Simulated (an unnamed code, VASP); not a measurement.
# One calculation of Si2W, two programs

```
CELL_PARAMETERS angstrom
-1.49871 1.49871 3.65182
1.49871 -1.49871 3.65182
1.49871 1.49871 -3.65182
ATOMIC_POSITIONS crystal
W 0.00000 0.00000 0.00000
Si 0.33456 0.33456 0.00000
Si 0.66544 0.66544 0.00000
```

Change from the starting cell: volume scaled by 0.8, to set the pressure.

Alike in both runs: task single point; functional PBE; k mesh 15 × 15 × 15; occupations fermi-dirac, width 0.05 eV; no spin polarisation.

|  | VASP | unnamed code |
| --- | --- | --- |
| version | VASP 6.6.1 | unnamed code |
| potentials or method | VASP PAW PBE potentials, release 64 (W_sv, Si) | PAW with the unnamed code's default frozen-core files, scalar-relativistic |
| plane-wave cutoff (eV) | 520 | 420 |
| valence electrons in the cell | 22 | 22 |

|  | VASP | unnamed code | unnamed code less VASP |
| --- | --- | --- | --- |
| pressure (GPa) | 80.2 | 79.8 | -0.42 |
| traceless stress, the component that is largest in VASP (GPa) | 7.43 | 7.57 | +0.141 |
| rms of the force components (eV/Å) | 0.346 | 0.342 | -0.0041 |

Atom by atom the forces differ by 0.004 eV/Å (rms over components). Both programs put the cell under a high pressure, so it lies far from rest at this level.

Neither program's run includes spin-orbit coupling. Noted on VASP's run: the cell as given lies far from equilibrium.

Time and hardware:

|  | VASP | unnamed code |
| --- | --- | --- |
| wall time | not given | 7.6 s |
| run on | 1 core | 2 threads |
| processor | AMD EPYC 9R45 (Zen 5) | Intel Xeon at 2.7 GHz |
| launch command | `mpirun -np 1 vasp_std > vasp.out` | `dft run input.yaml --threads 2 --pin off --max-ram 5120MiB --backend cpu --events-out ev --progress --plain --runs-dir out` |

Each time is that of a single run on a host shared with other jobs, which can slow it. A time includes anything else that the run computed. The unnamed code was a development build.
